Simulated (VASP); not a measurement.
# KTi (P4/nmm) in VASP: a series of runs

Runs on KTi. Level: PBE. Tasks: relaxation of cell and atoms.

Everything below comes from runs of VASP 6.6.1. Logs are shortened: lines on timing, memory, paths and dates and some standing lists are left out, and cuts for length are marked.

**1. The cell of the first run**

Symmetry: P4/nmm, No. 129, tetragonal system. Conventional cell: a = 4.386 Å, b = 4.386 Å, c = 5.542 Å, α = 90.00°, β = 90.00°, γ = 90.00°. Within 3.4 Å of K (site symmetry 4mm) lie 4 Ti at 2.55 Å. Ti (site symmetry -4m2) has 4 K at 2.55 Å and 4 Ti at 3.10 Å within 3.4 Å.

**2. Relaxation of cell and atoms, PBE**

INCAR

```
  PREC = Accurate
  ENCUT = 600
  EDIFF = 1E-7
  ISMEAR = 0
  SIGMA = 0.1
  LREAL = False
  LASPH = True
  NELM = 100
  ALGO = Normal
  ISIF = 3
  LWAVE = False
  LCHARG = False
  GGA = PE
  IBRION = 2
  NSW = 90
  EDIFFG = -0.04
```

KPOINTS

```
Automatic mesh
0
Gamma
  4 4 4
```

POSCAR

```
KTi
1.0
    4.3862675369      0.0000000000      0.0000000000
    0.0000000000      4.3862675369      0.0000000000
    0.0000000000      0.0000000000      5.5424304474
K Ti
2 2
Direct
    0.0000000000      0.5000000000      0.2351000000
    0.5000000000      0.0000000000      0.7649000000
    0.0000000000      0.0000000000      0.0000000000
    0.5000000000      0.5000000000      0.0000000000
```

Potentials or basis: VASP PAW PBE potentials, release 64 (K_sv, Ti_sv).

Launch:

```bash
> cat potpaw_PBE.64/K_sv/POTCAR potpaw_PBE.64/Ti_sv/POTCAR > POTCAR
> mpirun -np 1 vasp_std > vasp.out
```

OUTCAR:

```text
PREC = Accurate
   ENCUT = 600
   EDIFF = 1E-7
   ISMEAR = 0
   LREAL = False
   LASPH = True
   NELM = 100
   ISIF = 3
   GGA = PE
   IBRION = 2
   NSW = 90
   EDIFFG = -0.04

 ion  position               nearest neighbor table
   1  0.000  0.500  0.235-   3 2.55   4 2.55   3 2.55   4 2.55
   2  0.500  0.000  0.765-   3 2.55   4 2.55   4 2.55   3 2.55
   3  0.000  0.000  0.000-   1 2.55   2 2.55   1 2.55   2 2.55
   4  0.500  0.500  0.000-   1 2.55   2 2.55   2 2.55   1 2.55

  LATTYP: Found a simple tetragonal cell.
 ALAT       =     4.3862675369
 C/A-ratio  =     1.2635869565

  Lattice vectors:

 A1 = (   4.3862675369,   0.0000000000,   0.0000000000)
 A2 = (   0.0000000000,   4.3862675369,   0.0000000000)
 A3 = (   0.0000000000,   0.0000000000,   5.5424304474)

Analysis of symmetry for initial positions (statically):
=====================================================================
 Subroutine PRICEL returns:
 Original cell was already a primitive cell.

 Routine SETGRP: Setting up the symmetry group for a
 simple tetragonal supercell.

 Subroutine GETGRP returns: Found 16 space group operations
 (whereof  8 operations were pure point group operations)
 out of a pool of 16 trial point group operations.

The static configuration has the point symmetry D_2d.
 The point group associated with its full space group is D_4h.

Analysis of symmetry for dynamics (positions and initial velocities):
=====================================================================
 Subroutine PRICEL returns:
 Original cell was already a primitive cell.

 Routine SETGRP: Setting up the symmetry group for a
 simple tetragonal supercell.

 Subroutine GETGRP returns: Found 16 space group operations
 (whereof  8 operations were pure point group operations)
 out of a pool of 16 trial point group operations.

The dynamic configuration has the point symmetry D_2d.
 The point group associated with its full space group is D_4h.

 Subroutine INISYM returns: Found 16 space group operations
 (whereof  8 operations are pure point group operations),
 and found     1 'primitive' translations

----------------------------------------------------------------------------------------

                                     Primitive cell

  volume of cell :     106.6327

  direct lattice vectors                    reciprocal lattice vectors
     4.386267537  0.000000000  0.000000000     0.227984269  0.000000000  0.000000000
     0.000000000  4.386267537  0.000000000     0.000000000  0.227984269  0.000000000
     0.000000000  0.000000000  5.542430447     0.000000000  0.000000000  0.180426261

  length of vectors
     4.386267537  4.386267537  5.542430447     0.227984269  0.227984269  0.180426261

  position of ions in fractional coordinates (direct lattice)
     0.000000000  0.500000000  0.235100000
     0.500000000  0.000000000  0.764900000
     0.000000000  0.000000000  0.000000000
     0.500000000  0.500000000  0.000000000

  ion indices of the primitive-cell ions
   primitive index   ion index
                 1           1
                 2           2
                 3           3
                 4           4

----------------------------------------------------------------------------------------

 KPOINTS: Automatic mesh

Automatic generation of k-mesh.
 Grid dimensions read from file:
 generate k-points for:    4    4    4

 Generating k-lattice:

  Cartesian coordinates                     Fractional coordinates (reciprocal lattice)
     0.056996067  0.000000000  0.000000000     0.250000000  0.000000000  0.000000000
     0.000000000  0.056996067  0.000000000     0.000000000  0.250000000  0.000000000
     0.000000000  0.000000000  0.045106565     0.000000000  0.000000000  0.250000000

  Length of vectors
     0.056996067  0.056996067  0.045106565

  Shift w.r.t. Gamma in fractional coordinates (k-lattice)
     0.000000000  0.000000000  0.000000000

 Subroutine IBZKPT returns following result:
 ===========================================

 Found     18 irreducible k-points:

 Following reciprocal coordinates:
            Coordinates               Weight
  0.000000  0.000000  0.000000      1.000000
  0.250000  0.000000  0.000000      4.000000
  0.500000  0.000000  0.000000      2.000000
  0.250000  0.250000  0.000000      4.000000
  0.500000  0.250000  0.000000      4.000000
  0.500000  0.500000  0.000000      1.000000
[... 10 lines left out ...]
  0.500000  0.250000  0.500000      4.000000
  0.500000  0.500000  0.500000      1.000000
   k-points           NKPTS =     18   k-points in BZ     NKDIM =     18   number of bands    NBANDS=     25
   number of dos      NEDOS =    301   number of ions     NIONS =      4
   total plane-waves  NPLWV =  62208
   dimension x,y,z NGX =    36 NGY =   36 NGZ =   48
   dimension x,y,z NGXF=    72 NGYF=   72 NGZF=   96
   ions per type =               2   2
   NGX,Y,Z   is equivalent  to a cutoff of  13.64, 13.64, 14.40 a.u.
   NGXF,Y,Z  is equivalent  to a cutoff of  27.29, 27.29, 28.80 a.u.
 SYSTEM =  unknown system
   PREC   = accura    normal or accurate (medium, high low for compatibility)
   ISTART =      0    job   : 0-new  1-cont  2-samecut
   ICHARG =      2    charge: 1-file 2-atom 10-const
   ISPIN  =      1    spin polarized calculation?
   LNONCOLLINEAR =      F non collinear calculations
   LSORBIT =      F    spin-orbit coupling
   LASPH  =      T    aspherical Exc in radial PAW
   ENCUT  =  600.0 eV  44.10 Ry    6.64 a.u.   8.76  8.76 11.07*2*pi/ulx,y,z
   NELM   =    100;   NELMIN=  2; NELMDL= -5     # of ELM steps
   EDIFF  = 0.1E-06   stopping-criterion for ELM
   LREAL  =      F    real-space projection
   EDIFFG = -.4E-01   stopping-criterion for IOM
   NSW    =     90    number of steps for IOM
   IBRION =      2    ionic relax: 0-MD 1-quasi-New 2-CG
   NFREE  =      1    steps in history (QN), initial steepest desc. (CG)
   ISIF   =      3    stress and relaxation
   ISYM   =      2    0-nonsym 1-usesym 2-fastsym
   POTIM  = 0.5000    time-step for ionic-motion
   TEBEG  =    0.0;   TEEND  =   0.0 temperature during run
   PSTRESS=    0.0 pullay stress
   NELECT =      42.0000    total number of electrons
   NUPDOWN=      -1.0000    fix difference up-down
   EMIN   =  10.00;   EMAX   =-10.00  energy-range for DOS
   EFERMI =   0.00;   METHOD = LEGACY
   ISMEAR =     0;   SIGMA  =   0.10  broadening in eV -4-tet -1-fermi 0-gaus
   EFERMI_NEDOS =   21; number of points for ismear=-14 and -15
   IALGO  =     38    algorithm
   IMIX   =      4    mixing-type and parameters
     AMIX     =   0.40;   BMIX     =  1.00
     AMIX_MAG =   1.60;   BMIX_MAG =  1.00
  volume/ion in A,a.u.               =      26.66       179.90
  Fermi-wavevector in a.u.,A,eV,Ry     =   1.200036  2.267740 19.593579  1.440087
  Thomas-Fermi vector in A             =   2.335883
   LORBIT       =      0    0 simple, 1 ext, 2 COOP (PROOUT), +10 PAW based schemes
   GGA     = PE    functional components
   LHFCALC =     F    Hartree Fock is set to
   AEXX    =    0.0000 exact exchange contribution
   IVDW    =     0    specifies the selected vdW correction
   LEPSILON=     F    determine dielectric tensor
   LRPA    =     F    only Hartree local field effects (RPA)
 conjugate gradient relaxation of ions
 non-spin polarized calculation
 Gauss-broadening in eV      SIGMA  =   0.10
  energy-cutoff  :      600.00
  volume of cell :      106.63
 maximum number of plane-waves:      3599
 NGX is ok and might be reduce to    36

--------------------------------------- Ionic step        1  -------------------------------------------

 number of electron      42.0000005 magnetization

 Free energy of the ion-electron system (eV)
  ---------------------------------------------------
  ext. energy  EPLUGINS =         0.00000000
  ---------------------------------------------------
  free energy    TOTEN  =        -7.45369601 eV

  energy without entropy =       -7.43543371  energy(sigma->0) =       -7.44456486

------------------------ aborting loop because EDIFF is reached ----------------------------------------

  FORCE on cell =-STRESS in cart. coord.  units (eV):
  Direction    XX          YY          ZZ          XY          YZ          ZX
  --------------------------------------------------------------------------------------
  -------------------------------------------------------------------------------------
  Total        4.8666412      4.8666412      6.7446420      0.0000000      0.0000000      0.0000000
  in kB       73.1222300     73.1222300    101.3395558      0.0000000      0.0000000      0.0000000
  external PRESSURE =      82.5280053 kB  Pullay stress =       0.0000000 kB
[... 95 lines left out ...]
  FREE ENERGIE OF THE ION-ELECTRON SYSTEM (eV)
  ---------------------------------------------------
  free  energy   TOTEN  =       -10.2745354711 eV

  energy  without entropy=      -10.1952104756  energy(sigma->0) =      -10.23487297

[... ionic steps 4 to 22 ...]

--------------------------------------- Ionic step       23  -------------------------------------------

 number of electron      42.0000038 magnetization

------------------------ aborting loop because EDIFF is reached ----------------------------------------

  FORCE on cell =-STRESS in cart. coord.  units (eV):
  Direction    XX          YY          ZZ          XY          YZ          ZX
  --------------------------------------------------------------------------------------
  -------------------------------------------------------------------------------------
  Total       -0.2189129     -0.2189129     -0.1618930      0.0000000      0.0000000      0.0000000
  in kB       -2.6055765     -2.6055765     -1.9269071      0.0000000      0.0000000      0.0000000
  external PRESSURE =      -2.3793534 kB  Pullay stress =       0.0000000 kB
[... 61 lines left out ...]
  energy  without entropy=      -14.6839959563  energy(sigma->0) =      -14.69477006

--------------------------------------- Ionic step       25  -------------------------------------------

 number of electron      42.0000035 magnetization

 Free energy of the ion-electron system (eV)
  ---------------------------------------------------
  ext. energy  EPLUGINS =         0.00000000
  ---------------------------------------------------
  free energy    TOTEN  =       -14.70589814 eV

  energy without entropy =      -14.68430493  energy(sigma->0) =      -14.69510153

 E-fermi :   2.6529     XC(G=0):  -8.0420

 val. band max:        2.6412886339   @ k =   0.2500   0.2500   0.2500
 cond. band min:       2.7125524206   @ k =   0.2500   0.2500   0.5000
 fundamental gap:      0.0712637867
 Fermi energy:         2.6528806097

 k-point     1 :       0.0000    0.0000    0.0000
  band No.  band energies     occupation
      1     -54.2179      2.00000
      2     -53.9460      2.00000
      3     -30.6932      2.00000
      4     -30.6932      2.00000
      5     -30.5955      2.00000
      6     -30.3796      2.00000
[... 524 lines left out ...]
  FREE ENERGIE OF THE ION-ELECTRON SYSTEM (eV)
  ---------------------------------------------------
  free  energy   TOTEN  =       -14.7058981415 eV

  energy  without entropy=      -14.6843049275  energy(sigma->0) =      -14.69510153

 reached required accuracy - stopping structural energy minimisation
```

Run time: 19 min. Hardware: 1 thread of Intel Xeon 8259CL, shared host; peak memory 0.29 GiB.

Results:

```yaml
Free_energy: -14.7059 eV
Relaxed_volume: 33.37 Å³/atom
Relaxed_cell: a = 3.687 Å, b = 3.687 Å, c = 9.817 Å, α = 90.00°, β = 90.00°, γ = 90.00°
Space_group_after_relaxing_to_0.1_Å: P4/nmm (No. 129)
Pressure_after_relaxing: 0.0 GPa
Largest_force_after_relaxing: 0.013 eV/Å
Band_gap_on_the_k_mesh: zero (bands 21 and 22 overlap by 1.06 eV)
```

Forces on the atoms (eV/Å):
```
K    0.000  0.000  0.013
K    0.000  0.000 -0.013
Ti   0.000  0.000  0.000
Ti   0.000  0.000  0.000
```

Final structure:
```xyz
4
Lattice="3.6873 0.0000 0.0000 0.0000 3.6873 0.0000 0.0000 0.0000 9.8170" Properties=species:S:1:pos:R:3 pbc="T T T"
K     0.0000    1.8436    3.1384
K     1.8436    0.0000    6.6786
Ti    0.0000    0.0000    0.0000
Ti    1.8436    1.8436    0.0000
```

Caveat: the volume moved by over 15 % at a fixed basis, so the end points are rough.

**3. Relaxation of cell and atoms, PBE**

This run uses another cell than the first one, of 36.62 Å³/atom.

INCAR

```
PREC     = Accurate       # precision mode
ENCUT    = 600            # plane-wave cutoff, eV
EDIFF    = 1E-6           # SCF threshold, eV
ISMEAR   = 0              # smearing method
SIGMA    = 0.1            # smearing width, eV
LREAL    = False          # projectors in reciprocal space
LASPH    = True           # aspherical terms in the spheres
NELM     = 80             # most SCF steps
ALGO     = Normal         # electronic algorithm
ISIF     = 3              # what is computed and relaxed
LWAVE    = False          # write WAVECAR
LCHARG   = False          # write CHGCAR
GGA      = PE             # functional
IBRION   = 2              # ionic algorithm
NSW      = 90             # ionic steps
EDIFFG   = -0.04          # ionic threshold
```

KPOINTS

```
regular mesh
0
Gamma
  6 6 2
```

POSCAR

```
KTi
1.0
    3.6604222063      0.0000000000      0.0000000000
    0.0000000000      3.6604222063      0.0000000000
    0.0000000000      0.0000000000     10.9334619445
K Ti
2 2
Direct
    0.0000000000      0.5000000000      0.3040277191
    0.5000000000      0.0000000000      0.6959722809
    0.0000000000      0.0000000000      0.0000000000
    0.5000000000      0.5000000000      0.0000000000
```

Potentials or basis: VASP PAW PBE potentials, release 64 (K_sv, Ti_sv).

Launch:

```bash
> cat potpaw_PBE.64/K_sv/POTCAR potpaw_PBE.64/Ti_sv/POTCAR > POTCAR
> mpirun -np 1 vasp_std > vasp.out
```

It took 2.8 min on 1 thread of Intel Xeon 8259CL, shared host; peak memory 0.32 GiB.

It converged, with:

```
Free energy                           : -14.9031 eV
Relaxed volume                        : 36.68 Å³/atom
Relaxed cell                          : a = 3.664 Å, b = 3.664 Å, c = 10.928 Å, α = 90.00°, β = 90.00°, γ = 90.00°
Space group after relaxing (to 0.1 Å) : P4/nmm (No. 129)
Energy gained by relaxing             : 0.1 meV/atom
Ionic steps                           : 2
Pressure after relaxing               : 0.0 GPa
Largest force after relaxing          : 0.039 eV/Å
Band gap on the k mesh                : zero (bands 21 and 22 overlap by 1.36 eV)
```

Forces on the atoms (eV/Å):
```
K    0.000  0.000 -0.039
K    0.000  0.000  0.039
Ti   0.000  0.000  0.000
Ti   0.000  0.000  0.000
```

The path:
```
step  energy change (eV)  largest force (eV/Å)  pressure (GPa)  volume (Å³)
   1              0.0000                0.0436            0.05       146.49
   2             -0.0003                0.0391            0.01       146.73
```

Final structure:
```
K Ti
1.0
     3.66436    0.00000    0.00000
     0.00000    3.66436    0.00000
     0.00000    0.00000   10.92788
K Ti
2 2
Direct
  0.00000 0.50000 0.30384
  0.50000 0.00000 0.69616
  0.00000 0.00000 0.00000
  0.50000 0.50000 0.00000
```

Levels at points of the mesh, in eV from the Fermi level:
| k point | band 17 | band 18 | band 19 | band 20 | band 21 | band 22 | band 23 | band 24 | band 25 |
| --- | --- | --- | --- | --- | --- | --- | --- | --- | --- |
| (0.00, 0.00, 0.00) | -4.13 | -2.14 | -1.82 | -1.39 | -1.06 | -0.36 | 0.33 | 0.33 | 1.53 |
| (0.50, 0.00, 0.00) | -1.42 | -1.42 | -0.34 | -0.34 | 0.61 | 0.61 | 1.07 | 1.12 | 1.12 |
| (0.50, 0.50, 0.00) | -1.03 | -1.03 | -0.75 | -0.75 | 1.00 | 1.00 | 1.08 | 1.08 | 2.28 |
| (0.00, 0.00, 0.50) | -4.11 | -2.14 | -2.12 | -1.06 | -1.06 | -0.12 | 0.33 | 0.33 | 0.93 |
| (0.50, 0.00, 0.50) | -1.42 | -1.42 | -0.35 | -0.35 | 0.63 | 0.63 | 1.07 | 1.08 | 1.08 |
| (0.50, 0.50, 0.50) | -1.03 | -1.03 | -0.75 | -0.75 | 1.01 | 1.01 | 1.17 | 1.17 | 2.12 |

The gap in the log of VASP goes by the Fermi energy; the results here count the filled bands.